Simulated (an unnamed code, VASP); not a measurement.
**One calculation of Zr2Ta3O2, two programs**

```
Zr Ta O
1.0
     2.72088    1.57090    4.27020
    -2.72088    1.57090    4.27020
     0.00000   -3.14180    4.27020
Zr Ta O
2 3 2
Direct
  0.50000 0.50000 0.50000
  0.00000 0.00000 0.00000
  0.50000 0.50000 0.00000
  0.00000 0.50000 0.50000
  0.50000 0.00000 0.50000
  0.28282 0.28282 0.28282
  0.71718 0.71718 0.71718
```

Alike in both runs: task relaxation of cell and atoms; functional PBE; k mesh 4 × 4 × 4; occupations gaussian, width 0.2 eV; no spin polarisation.

|  | VASP | unnamed code |
| --- | --- | --- |
| version | VASP 6.6.1 | unnamed code |
| potentials or method | VASP PAW PBE potentials, release 64 (Zr_sv, Ta_pv, O), cutoff 600 eV | scalar-relativistic, plane waves, PAW |
| valence electrons in the cell | 69 | 75 |

VASP gave:

| Item | Value |
| --- | --- |
| gap on the k mesh at the Fermi level, each at its own relaxed structure (eV) | none |
| relaxed volume (Å³/atom) | 20.90 |
| relaxed cell length with the largest relative difference (Å) | 5.835 |

What did the unnamed code give for the same quantities?

gap on the k mesh at the Fermi level, each at its own relaxed structure (eV): none; relaxed volume (Å³/atom): 20.68; relaxed cell length with the largest relative difference (Å): 5.790.

A gap of «none» marks a metal or a gap that the smearing closes. VASP's potentials hold 69 valence electrons a cell and the unnamed code's 75, so a difference there can come from the potentials and not from the codes.

Neither program's run includes spin-orbit coupling. Noted on VASP's run: the volume moved by over 15 %.

Run times:

- unnamed code: 52 s of wall time on 1 thread of an Intel Xeon at 2.7 GHz, started by `dft run input.yaml --threads 1 --pin off --max-ram 2560MiB --backend cpu --events-out ev --progress --plain --runs-dir out`.

Each run was timed once on a host shared with other jobs, which can slow it. The unnamed code's time covers its whole relaxation, of 9 steps. The unnamed code was a development build. These times show the scale of the cost.
